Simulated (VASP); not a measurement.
Write the native input for VASP 6.6.1 that does the following.

```yaml
Task: relaxation of shape and atoms at fixed volume
Functional: PBE
Potentials_or_basis: VASP PAW PBE potentials, release 64 (Ra_sv, B)
Cutoff: 500 eV
k_mesh: 6 × 6 × 4
Occupations: gaussian, width 0.05 eV
Spin: no spin polarisation
Dipole_correction: no
Further_INCAR_settings: ALGO = Normal; EDIFF = 1e-07; IBRION = 2; EDIFFG = -0.04; NSW = 60; ISIF = 4
```

The structure of RaB lies in POSCAR:

```
RaB
1.0
    4.5024709496      0.0000000000      0.0000000000
   -2.2512354748      3.8992542221      0.0000000000
    0.0000000000      0.0000000000      4.3941885757
Ra B
1 1
Direct
    0.0000000000      0.0000000000      0.0000000000
    0.6666666667      0.3333333333      0.5000000000
```

These files were run (other wordings do the same):

INCAR

```
PREC = Accurate ; ENCUT = 500
EDIFF = 1E-7 ; ISMEAR = 0
SIGMA = 0.05 ; LREAL = F
LASPH = T ; NELM = 120
ALGO = Normal ; ISIF = 4
LWAVE = F ; LCHARG = F
GGA = PE ; IBRION = 2
NSW = 60 ; EDIFFG = -0.04
GGA_COMPAT = F ; NELMIN = 4
```

KPOINTS

```
regular mesh
0
Gamma
  6 6 4
```

Potentials or basis: VASP PAW PBE potentials, release 64 (Ra_sv, B).

The run is started by

```bash
$ cat potpaw_PBE.64/Ra_sv/POTCAR potpaw_PBE.64/B/POTCAR > POTCAR
$ mpirun -np 1 vasp_std > vasp.out
```

It gave:

The energy gained by relaxing is 14.5 meV/atom, the ionic steps are 3 and the pressure after relaxing is -3.4 GPa. The band gap on the k mesh is zero (an odd number of electrons rules out a gap without spin polarisation).

Caveat: spin-orbit coupling is left out, which moves the levels of the heavy elements; an odd number of electrons without spin polarisation forces a metal; a magnetic or distorted state may lie lower.

It took 79 s on 1 thread of Intel Xeon 8259CL, on a shared host, peak memory 0.21 GiB.
